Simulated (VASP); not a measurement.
# RePd (P4/mmm) in VASP: single point with LDA

Aim: the single point of RePd with LDA.

Program: VASP 6.6.1. These are calculated values, not measurements. Logs are shortened: lines on timing, memory, paths and dates and some standing lists are left out, and cuts for length are marked.

## 1. The cell of the first run

Symmetry: P4/mmm, No. 123, tetragonal system. Conventional cell: a = 2.711 Å, b = 2.711 Å, c = 3.833 Å, α = 90.00°, β = 90.00°, γ = 90.00°. Re (site symmetry 4/mmm) has 4 Re at 2.71 Å and 8 Pd at 2.71 Å within 3.6 Å. Within 3.6 Å of Pd (site symmetry 4/mmm) lie 8 Re at 2.71 Å and 4 Pd at 2.71 Å.

## 2. Single point, LDA

Contents of INCAR:

```
PREC = Accurate
ENCUT = 600
EDIFF = 1E-6
ISMEAR = 1
SIGMA = 0.05
LREAL = F
LASPH = T
NELM = 120
ALGO = Normal
ISIF = 2
LWAVE = F
LCHARG = T
GGA = CA
LELF = T
LVHAR = T
NBANDS = 25
GGA_COMPAT = F
```

Contents of KPOINTS:

```
Automatic mesh
0
Gamma
  5 5 5
```

Contents of POSCAR:

```
RePd
1.0
    3.8333119470      0.0000000000      0.0000000000
    0.0000000000      3.8333119470      0.0000000000
    0.0000000000      0.0000000000      3.8333119470
Re Pd
2 2
Direct
    0.0000000000      0.0000000000      0.0000000000
    0.0000000000      0.5000000000      0.5000000000
    0.5000000000      0.0000000000      0.5000000000
    0.5000000000      0.5000000000      0.0000000000
```

Potentials or basis: VASP PAW LDA potentials, release 64 (Re, Pd).

On the command line:

```sh
> cat potpaw_LDA.64/Re/POTCAR potpaw_LDA.64/Pd/POTCAR > POTCAR
> mpirun -np 1 vasp_std > vasp.out
```

OUTCAR:

```text
PREC = Accurate
   ENCUT = 600
   EDIFF = 1E-6
   ISMEAR = 1
   LREAL = F
   LASPH = T
   NELM = 120
   ISIF = 2
   GGA = CA

 ion  position               nearest neighbor table
   1  0.000  0.000  0.000-   2 2.71   3 2.71   4 2.71   2 2.71   3 2.71   2 2.71   4 2.71   2 2.71
                             3 2.71   4 2.71   3 2.71   4 2.71
   2  0.000  0.500  0.500-   1 2.71   3 2.71   4 2.71   1 2.71   4 2.71   1 2.71   3 2.71   1 2.71
                             3 2.71   4 2.71   4 2.71   3 2.71
   3  0.500  0.000  0.500-   1 2.71   2 2.71   4 2.71   1 2.71   4 2.71   2 2.71   4 2.71   4 2.71
                             1 2.71   2 2.71   1 2.71   2 2.71
   4  0.500  0.500  0.000-   1 2.71   2 2.71   3 2.71   2 2.71   3 2.71   1 2.71   3 2.71   3 2.71
                             1 2.71   2 2.71   2 2.71   1 2.71

  LATTYP: Found a simple cubic cell.
 ALAT       =     3.8333119470

  Lattice vectors:

 A1 = (   3.8333119470,   0.0000000000,   0.0000000000)
 A2 = (   0.0000000000,   3.8333119470,   0.0000000000)
 A3 = (   0.0000000000,   0.0000000000,   3.8333119470)

Analysis of symmetry for initial positions (statically):
=====================================================================
 Subroutine PRICEL returns following result:

  LATTYP: Found a simple tetragonal cell.
 ALAT       =     2.7105608721
 C/A-ratio  =     1.4142135624

  Lattice vectors:

 A1 = (   0.0000000000,   1.9166559735,  -1.9166559735)
 A2 = (   0.0000000000,   1.9166559735,   1.9166559735)
 A3 = (   3.8333119470,   0.0000000000,   0.0000000000)

   2 primitive cells build up your supercell.

 Routine SETGRP: Setting up the symmetry group for a
 simple cubic supercell.

 Subroutine GETGRP returns: Found 16 space group operations
 (whereof 16 operations were pure point group operations)
 out of a pool of 48 trial point group operations.

The static configuration has the point symmetry D_4h.

Analysis of symmetry for dynamics (positions and initial velocities):
=====================================================================
 Subroutine PRICEL returns following result:

  LATTYP: Found a simple tetragonal cell.
 ALAT       =     2.7105608721
 C/A-ratio  =     1.4142135624

  Lattice vectors:

 A1 = (   0.0000000000,   1.9166559735,  -1.9166559735)
 A2 = (   0.0000000000,   1.9166559735,   1.9166559735)
 A3 = (   3.8333119470,   0.0000000000,   0.0000000000)

   2 primitive cells build up your supercell.

 Routine SETGRP: Setting up the symmetry group for a
 simple cubic supercell.

 Subroutine GETGRP returns: Found 16 space group operations
 (whereof 16 operations were pure point group operations)
 out of a pool of 48 trial point group operations.

The dynamic configuration has the point symmetry D_4h.

 Subroutine INISYM returns: Found 16 space group operations
 (whereof 16 operations are pure point group operations),
 and found     2 'primitive' translations

----------------------------------------------------------------------------------------

                                     Primitive cell

  volume of cell :      28.1639

  direct lattice vectors                    reciprocal lattice vectors
     0.000000000  1.916655973 -1.916655973     0.000000000  0.260871021 -0.260871021
     0.000000000  1.916655973  1.916655974     0.000000000  0.260871021  0.260871021
     3.833311947  0.000000000  0.000000000     0.260871021  0.000000000  0.000000000

  length of vectors
     2.710560872  2.710560872  3.833311947     0.368927335  0.368927335  0.260871021

  position of ions in fractional coordinates (direct lattice)
     0.000000000  0.000000000  0.000000000
     0.500000000  0.500000000  0.500000000

  ion indices of the primitive-cell ions
   primitive index   ion index
                 1           1
                 2           3

----------------------------------------------------------------------------------------

 KPOINTS: Automatic mesh

Automatic generation of k-mesh.
 Grid dimensions read from file:
 generate k-points for:    5    5    5

 Generating k-lattice:

  Cartesian coordinates                     Fractional coordinates (reciprocal lattice)
     0.052174204  0.000000000  0.000000000     0.200000000  0.000000000  0.000000000
     0.000000000  0.052174204  0.000000000     0.000000000  0.200000000  0.000000000
     0.000000000  0.000000000  0.052174204     0.000000000  0.000000000  0.200000000

  Length of vectors
     0.052174204  0.052174204  0.052174204

  Shift w.r.t. Gamma in fractional coordinates (k-lattice)
     0.000000000  0.000000000  0.000000000

 Subroutine IBZKPT returns following result:
 ===========================================

 Found     18 irreducible k-points:

 Following reciprocal coordinates:
            Coordinates               Weight
  0.000000  0.000000  0.000000      1.000000
  0.200000  0.000000  0.000000      2.000000
  0.000000  0.200000  0.000000      4.000000
  0.400000  0.000000  0.000000      2.000000
  0.000000  0.400000  0.000000      4.000000
  0.200000  0.200000  0.000000      8.000000
[... 10 lines left out ...]
  0.200000  0.400000  0.400000      8.000000
  0.400000  0.400000  0.400000      8.000000
   k-points           NKPTS =     18   k-points in BZ     NKDIM =     18   number of bands    NBANDS=     25
   number of dos      NEDOS =    301   number of ions     NIONS =      4
   total plane-waves  NPLWV =  32768
   dimension x,y,z NGX =    32 NGY =   32 NGZ =   32
   dimension x,y,z NGXF=    64 NGYF=   64 NGZF=   64
   ions per type =               2   2
   NGX,Y,Z   is equivalent  to a cutoff of  13.88, 13.88, 13.88 a.u.
   NGXF,Y,Z  is equivalent  to a cutoff of  27.76, 27.76, 27.76 a.u.
 SYSTEM =  unknown system
   PREC   = accura    normal or accurate (medium, high low for compatibility)
   ISTART =      0    job   : 0-new  1-cont  2-samecut
   ICHARG =      2    charge: 1-file 2-atom 10-const
   ISPIN  =      1    spin polarized calculation?
   LNONCOLLINEAR =      F non collinear calculations
   LSORBIT =      F    spin-orbit coupling
   LASPH  =      T    aspherical Exc in radial PAW
   ENCUT  =  600.0 eV  44.10 Ry    6.64 a.u.   7.66  7.66  7.66*2*pi/ulx,y,z
   NELM   =    120;   NELMIN=  2; NELMDL= -5     # of ELM steps
   EDIFF  = 0.1E-05   stopping-criterion for ELM
   LREAL  =      F    real-space projection
   EDIFFG = 0.1E-04   stopping-criterion for IOM
   NSW    =      0    number of steps for IOM
   IBRION =     -1    ionic relax: 0-MD 1-quasi-New 2-CG
   NFREE  =      0    steps in history (QN), initial steepest desc. (CG)
   ISIF   =      2    stress and relaxation
   ISYM   =      2    0-nonsym 1-usesym 2-fastsym
   POTIM  = 0.5000    time-step for ionic-motion
   TEBEG  =    0.0;   TEEND  =   0.0 temperature during run
   PSTRESS=    0.0 pullay stress
   NELECT =      34.0000    total number of electrons
   NUPDOWN=      -1.0000    fix difference up-down
   EMIN   =  10.00;   EMAX   =-10.00  energy-range for DOS
   EFERMI =   0.00;   METHOD = LEGACY
   ISMEAR =     1;   SIGMA  =   0.05  broadening in eV -4-tet -1-fermi 0-gaus
   EFERMI_NEDOS =   21; number of points for ismear=-14 and -15
   IALGO  =     38    algorithm
   IMIX   =      4    mixing-type and parameters
     AMIX     =   0.40;   BMIX     =  1.00
     AMIX_MAG =   1.60;   BMIX_MAG =  1.00
  volume/ion in A,a.u.               =      14.08        95.03
  Fermi-wavevector in a.u.,A,eV,Ry     =   1.383546  2.614523 26.044270  1.914200
  Thomas-Fermi vector in A             =   2.508134
   LORBIT       =      0    0 simple, 1 ext, 2 COOP (PROOUT), +10 PAW based schemes
   GGA     = CA    functional components
   LHFCALC =     F    Hartree Fock is set to
   AEXX    =    0.0000 exact exchange contribution
   IVDW    =     0    specifies the selected vdW correction
   LEPSILON=     F    determine dielectric tensor
   LRPA    =     F    only Hartree local field effects (RPA)
 non-spin polarized calculation
 Methfessel and Paxton  Order N= 1 SIGMA  =   0.05
  energy-cutoff  :      600.00
  volume of cell :       56.33
 maximum number of plane-waves:      1887
 NGX is ok and might be reduce to    32

 number of electron      33.9999992 magnetization

 Free energy of the ion-electron system (eV)
  ---------------------------------------------------
  ext. energy  EPLUGINS =         0.00000000
  ---------------------------------------------------
  free energy    TOTEN  =       -39.59908669 eV

  energy without entropy =      -39.59614952  energy(sigma->0) =      -39.59810764

 E-fermi :  10.1303     XC(G=0): -13.9744

 val. band max:       10.1241148089   @ k =   0.4000   0.4000   0.0000
 cond. band min:      10.1303792641   @ k =   0.2000   0.4000   0.2000
 fundamental gap:      0.0062644552
 Fermi energy:        10.1303113668

 k-point     1 :       0.0000    0.0000    0.0000
  band No.  band energies     occupation
      1       0.5097      2.00000
      2       2.9458      2.00000
      3       3.0483      2.00000
      4       3.0513      2.00000
      5       3.4876      2.00000
      6       3.4876      2.00000
[... 17 lines left out ...]
     24      14.7948      0.00000
     25      21.3376      0.00000

 k-point     2 :       0.2000    0.0000    0.0000
  band No.  band energies     occupation
      1       1.0517      2.00000
      2       3.3245      2.00000
      3       3.3745      2.00000
      4       3.4337      2.00000
      5       3.8181      2.00000
      6       3.8595      2.00000
[... 17 lines left out ...]
     24      15.3338      0.00000
     25      20.0515      0.00000

 k-point     3 :       0.0000    0.2000    0.0000
  band No.  band energies     occupation
      1       1.0887      2.00000
      2       3.2587      2.00000
      3       3.4040      2.00000
      4       3.4392      2.00000
      5       3.7199      2.00000
      6       3.8594      2.00000
[... 384 lines left out ...]
 k-point    17 :       0.2000    0.4000    0.4000
  band No.  band energies     occupation
      1       3.3942      2.00000
      2       3.7904      2.00000
      3       4.2553      2.00000
      4       4.2636      2.00000
      5       5.4738      2.00000
      6       5.4974      2.00000
[... 17 lines left out ...]
     24      15.6985      0.00000
     25      18.6500      0.00000

 k-point    18 :       0.4000    0.4000    0.4000
  band No.  band energies     occupation
      1       2.9894      2.00000
      2       3.1902      2.00000
      3       3.5547      2.00000
      4       3.6342      2.00000
      5       5.8629      2.00000
      6       5.9145      2.00000
[... 17 lines left out ...]
     24      13.6639      0.00000
     25      18.6339      0.00000

------------------------ aborting loop because EDIFF is reached ----------------------------------------

  FORCE on cell =-STRESS in cart. coord.  units (eV):
  Direction    XX          YY          ZZ          XY          YZ          ZX
  --------------------------------------------------------------------------------------
  -------------------------------------------------------------------------------------
  Total        4.1322359     -1.5966593     -1.5966593      0.0000000      0.0000000      0.0000000
  in kB      117.5366204    -45.4151073    -45.4151073      0.0000000      0.0000000      0.0000000
  external PRESSURE =       8.9021352 kB  Pullay stress =       0.0000000 kB

 VOLUME and BASIS-vectors are now :
 -----------------------------------------------------------------------------
  energy-cutoff  :      600.00
  volume of cell :       56.33
      direct lattice vectors                 reciprocal lattice vectors
     3.833311947  0.000000000  0.000000000     0.260871021  0.000000000  0.000000000
     0.000000000  3.833311947  0.000000000     0.000000000  0.260871021  0.000000000
     0.000000000  0.000000000  3.833311947     0.000000000  0.000000000  0.260871021

 POSITION                                       TOTAL-FORCE (eV/Angst)
 -----------------------------------------------------------------------------------
      0.00000      0.00000      0.00000        -0.000000     -0.000000     -0.000000
      0.00000      1.91666      1.91666        -0.000000     -0.000000     -0.000000
      1.91666      0.00000      1.91666         0.000000      0.000000      0.000000
      1.91666      1.91666      0.00000         0.000000      0.000000      0.000000
 -----------------------------------------------------------------------------------
    total drift:                                0.000000     -0.000000     -0.000000

  FREE ENERGIE OF THE ION-ELECTRON SYSTEM (eV)
  ---------------------------------------------------
  free  energy   TOTEN  =       -39.5990866937 eV

  energy  without entropy=      -39.5961495203  energy(sigma->0) =      -39.59810764
```

Wall time 28 s (1 thread of Intel Xeon 8481C, shared host); peak memory 0.17 GiB.

Results:

```yaml
Free_energy: -39.5991 eV
Pressure: 0.9 GPa
Band_gap_on_the_k_mesh: zero (bands 17 and 18 overlap by 2.48 eV)
```

Stress tensor (GPa, compression positive):
```
11.75  0.00  0.00
 0.00 -4.54  0.00
 0.00  0.00 -4.54
```

Levels at points of the mesh, in eV from the Fermi level:
```csv
k point,band 13,band 14,band 15,band 16,band 17,band 18,band 19,band 20,band 21,band 22
"(0.00, 0.00, 0.00)",-0.71,-0.28,1.63,1.63,2.16,2.31,2.31,2.50,2.54,2.54
```

Caveat: the stress differs along the axes, from -5 to 12 GPa; spin-orbit coupling is left out, which moves the levels of the heavy elements.
